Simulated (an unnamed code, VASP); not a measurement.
ZrGa3 in VASP and in the unnamed code

The input INCAR:

```
PREC = Accurate
ENCUT = 520
EDIFF = 1E-8
ISMEAR = -1
SIGMA = 0.03
LREAL = F
LASPH = T
NELM = 60
ALGO = Normal
ISIF = 2
LWAVE = F
LCHARG = F
LEFG = T
NBANDS = 34
```

The input KPOINTS:

```
Automatic mesh
0
Gamma
  12 12 12
```

The input POSCAR:

```
ZrGa3
1.0
   -1.9855000000      1.9855000000      4.4081450000
    1.9855000000     -1.9855000000      4.4081450000
    1.9855000000      1.9855000000     -4.4081450000
Zr Ga
1 3
Direct
    0.0000000000      0.0000000000      0.0000000000
    0.5000000000      0.5000000000      0.0000000000
    0.7500000000      0.2500000000      0.5000000000
    0.2500000000      0.7500000000      0.5000000000
```

Input for the unnamed code:

```yaml
crystal:
  lattice:
    - [-1.9855, 1.9855, 4.408145]
    - [1.9855, -1.9855, 4.408145]
    - [1.9855, 1.9855, -4.408145]
  atoms:
    - { symbol: Zr, position: [0.0, 0.0, 0.0] }
    - { symbol: Ga, position: [0.5, 0.5, 0.0] }
    - { symbol: Ga, position: [0.75, 0.25, 0.5] }
    - { symbol: Ga, position: [0.25, 0.75, 0.5] }
kpoints:
  mp_grid: { grid: [12, 12, 12] }
scf:
  occupations: { method: fermi_dirac, width: 0.03 }
hamiltonian:
  xc: lda
  pseudopotentials: { kind: paw }
output:
  forces: true
  stress: true
  eigenvalues: true
  efg: { contact_densities: true }
  write_density: true
  write_potential: true
  elf: true
  volumetric_format: npy
```

Change from the starting cell: zz strain of +1 %.

Alike in both runs: task electric field gradients; functional LDA; k mesh 12 × 12 × 12; occupations fermi-dirac, width 0.03 eV; no spin polarisation.

|  | VASP | unnamed code |
| --- | --- | --- |
| version | VASP 6.6.1 | unnamed code |
| potentials or method | VASP PAW LDA potentials, release 64 (Zr_sv, Ga_d) | PAW with the unnamed code's default frozen-core files, scalar-relativistic |
| plane-wave cutoff (eV) | 520 | 420 |
| valence electrons in the cell | 51 | 51 |

The unnamed code gave:

| Property | Result |
| --- | --- |
| pressure (GPa) | -6.3 |
| traceless stress, the component that is largest in VASP (GPa) | 5.38 |
| size of Vzz on the site where it differs most (V/Å²) | 100.7 |

Problem. Estimate VASP's values.

Solution. Pressure (GPa): -6.1; traceless stress, the component that is largest in VASP (GPa): 5.36; size of Vzz on the site where it differs most (V/Å²): 98.1.

LDA's correlation is that of Perdew and Zunger in VASP and of Perdew and Wang (1992) in the unnamed code.

Cost of the runs:

|  | VASP | unnamed code |
| --- | --- | --- |
| wall time | not given | 17 s |
| run on | 1 core | 1 thread |
| processor | Intel Xeon (Emerald Rapids) | Intel Xeon 6975P-C (Granite Rapids) |
| launch command | `mpirun -np 1 vasp_std > vasp.out` | `dft run input.yaml --threads 1 --pin off --max-ram 4096MiB --backend cpu --events-out ev --progress --plain --runs-dir out` |

Each time is that of a single run on a host shared with other jobs, which can slow it. A run may also have computed things that aren't shown. The unnamed code was a development build. These times show the scale of the cost.
